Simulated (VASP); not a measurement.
ScAl: relaxation of cell and atoms with PBE

The system is ScAl.

```
Sc Al
1.0
     0.00000    2.39814    2.39814
     2.39814    0.00000    2.39814
     2.39814    2.39814    0.00000
Sc Al
1 1
Cartesian
  2.3981 2.3981 2.3981
  0.0000 0.0000 0.0000
```

The cell was generated, and may not be a known phase.

- Program: VASP 6.6.1
- Task: relaxation of cell and atoms
- Functional: PBE
- Potentials or basis: VASP PAW PBE potentials, release 64 (Sc_sv, Al)
- Cutoff: 600 eV
- k mesh: 6 × 6 × 6
- Occupations: gaussian, width 0.1 eV
- Spin: no spin polarisation
- Dipole correction: no
- Further INCAR settings: ALGO = Normal; EDIFF = 1e-06; IBRION = 2; EDIFFG = -0.04; NSW = 90; ISIF = 3

| Property | Result |
| --- | --- |
| Relaxed volume | 22.76 Å³/atom |
| Relaxed cell | a = 4.008 Å, b = 4.008 Å, c = 4.008 Å, α = 60.00°, β = 60.00°, γ = 60.00° |
| Space group after relaxing (to 0.1 Å) | Fm-3m (No. 225) |
| Energy gained by relaxing | 1254.1 meV/atom |
| Ionic steps | 4 |
| Pressure after relaxing | -0.2 GPa |
| Band gap on the k mesh | zero (bands 7 and 8 overlap by 1.26 eV) |

Step by step:
```tsv
step	energy change (eV)	largest force (eV/Å)	pressure (GPa)	volume (Å³)
1	0.0000	0.0000	65.67	27.58
2	-2.1678	0.0000	-7.95	56.87
3	-2.5074	0.0000	0.63	44.87
4	-2.5083	0.0000	-0.16	45.52
```

Final structure:
```
Sc Al
1.0
     0.00000    2.83393    2.83393
     2.83393    0.00000    2.83393
     2.83393    2.83393    0.00000
Sc Al
1 1
Direct
  0.50000 0.50000 0.50000
  0.00000 0.00000 0.00000
```

Levels at points of the mesh, in eV from the Fermi level:
```
           k point  band 4  band 5  band 6  band 7  band 8  band 9  band 10  band 11
(0.00, 0.00, 0.00)  -28.03   -7.22    1.08    1.08    1.08    1.45     1.45     4.38
(0.50, 0.00, 0.00)  -28.04   -4.36   -3.23   -0.10   -0.10    2.55     2.55     3.06
(0.50, 0.50, 0.00)  -28.05   -4.36   -1.95   -0.37    1.52    1.52     2.06     2.88
```

It took 28 s on 1 thread of Oxide Virtual Turin-like Processor, on a shared host, peak memory 0.13 GiB.

Caveat: the k points lie up to 0.32 Å⁻¹ apart in the final cell, too coarse for converged energies and pressures of a metal; the volume moved by over 15 % at a fixed basis, so the end points are rough.
